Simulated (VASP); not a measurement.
A run of VASP 6.6.1:

INCAR

```
SYSTEM = Ag
PREC = Accurate ; ENCUT = 400
EDIFF = 1E-8 ; ISMEAR = -1
SIGMA = 0.03 ; LREAL = .False.
LASPH = .True. ; NELM = 120
ALGO = Normal ; ISIF = 2
LWAVE = .False. ; LCHARG = .False.
GGA = PS ; LEFG = .True.
NBANDS = 12 ; GGA_COMPAT = .False.
```

KPOINTS

```
Automatic mesh
0
Gamma
  15 15 15
  0 0 0
```

POSCAR

```
Ag
1.0
    0.0408620000      2.0635310000      2.0635310000
    2.0635310000      0.0408620000      2.0635310000
    2.0635310000      2.0635310000      0.0408620000
Ag
1
Direct
    0.0000000000      0.0000000000      0.0000000000
```

Potentials or basis: VASP PAW PBE potentials, release 64 (Ag).

Run with:

```bash
$ cat potpaw_PBE.64/Ag/POTCAR > POTCAR
$ mpirun -np 1 vasp_std > vasp.out
```

Hardware: 1 thread of Intel Xeon 8481C, with other jobs on the host.

Problem. How long does it take, and how much memory?

Solution. Wall time 71 s on 1 thread of Intel Xeon 8481C, on a shared host, peak memory 0.16 GiB. Counts: scf iterations 13, k points 344.
